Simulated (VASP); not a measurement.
Here is a VASP 6.6.1 calculation.

The input INCAR:

```
PREC = Accurate ; ENCUT = 520
EDIFF = 1E-6 ; ISMEAR = -1
SIGMA = 0.01 ; LREAL = F
LASPH = T ; NELM = 120
ALGO = Normal ; ISIF = 2
LWAVE = F ; LCHARG = F
GGA = PE ; NBANDS = 117
GGA_COMPAT = F
```

File KPOINTS:

```
Automatic mesh
0
Gamma
  1 1 1
  0.25 0.25 0.25
```

File POSCAR:

```
Ti8O17
1.0
    0.0000000000     -7.5970067500      0.0000000000
    7.5970067500      0.0000000000      0.0000000000
   -1.8992516900      1.8992516900      4.8515712600
Ti O
8 17
Direct
    0.0145589527      0.0089351588     -0.0432431039
    0.3963507272      0.1263117411      0.5055065398
    0.0029122558      0.5232616684      0.0084098528
    0.3823813737      0.6246170411      0.5023277758
    0.5123430902      0.0024335788     -0.0050393983
    0.8775769592      0.1290309611      0.4716921338
    0.4998561951      0.5044876245      0.0015784577
    0.8771498822      0.6247140133      0.4958966634
    0.4997193895      0.2324579448      0.9184183353
    0.1273164465      0.0738969862      0.4133401104
    0.2865486490      0.0185637614      0.0907073145
    0.3956847738      0.3972043197      0.5861713345
    0.4820764863      0.7296227979      0.9126338175
    0.1086299391      0.6197879685      0.4189162420
    0.2776032933      0.5367124483      0.0920299788
    0.4274728987      0.8988361761      0.5932381173
    0.9786664700      0.2578138790      0.9806076722
    0.6138710258      0.1120539121      0.4091971227
    0.7883726285      0.0239943423      0.0831823297
    0.9005271842      0.4022430409      0.5865242099
    0.9879622123      0.7358022415      0.9046613488
    0.6052345254      0.5887268397      0.4099645029
    0.7757277516      0.5435456490      0.0880646655
    0.8751775178      0.8982523953      0.5771128259
    0.1188619164      0.1725062020      0.7434748057
```

Potentials or basis: VASP PAW PBE potentials, release 64 (Ti_sv, O).

Launch:

```bash
$ cat potpaw_PBE.64/Ti_sv/POTCAR potpaw_PBE.64/O/POTCAR > POTCAR
$ mpirun -np 1 vasp_std > vasp.out
```

**Question.** What does it give for the pressure?

**Answer.** 3.9 GPa.

**Question.** Estimate the largest force.

**Answer.** 0.106 eV/Å.

Forces in eV/Å, atoms in the order of the input:
```
Ti  -0.036  0.010  0.059
Ti   0.004  0.005 -0.004
Ti  -0.020 -0.013 -0.014
Ti   0.006  0.011  0.001
Ti  -0.006 -0.001  0.011
Ti   0.000  0.056 -0.015
Ti  -0.009 -0.012 -0.008
Ti   0.010  0.002 -0.003
O    0.007 -0.004  0.022
O   -0.007  0.005 -0.025
O   -0.005 -0.007 -0.007
O   -0.006  0.004 -0.019
O    0.008  0.001  0.023
O    0.003 -0.004  0.025
O    0.002  0.018 -0.021
O   -0.007 -0.006 -0.030
O    0.034  0.015  0.010
O    0.002 -0.010  0.018
O    0.000 -0.022 -0.052
O   -0.015  0.000 -0.007
O    0.032 -0.002  0.021
O   -0.006 -0.010  0.023
O    0.003  0.015 -0.024
O    0.009  0.016 -0.064
O   -0.003 -0.067  0.082
```

Caveat: the k points lie up to 1.28 Å⁻¹ apart, too coarse for converged energies, forces and pressures.

Time and hardware: the PBE single point behind this (25 atoms in its input) needed 1.9 min on one MPI rank of Intel Xeon (Emerald Rapids). The host was shared with other jobs, which can slow a run.
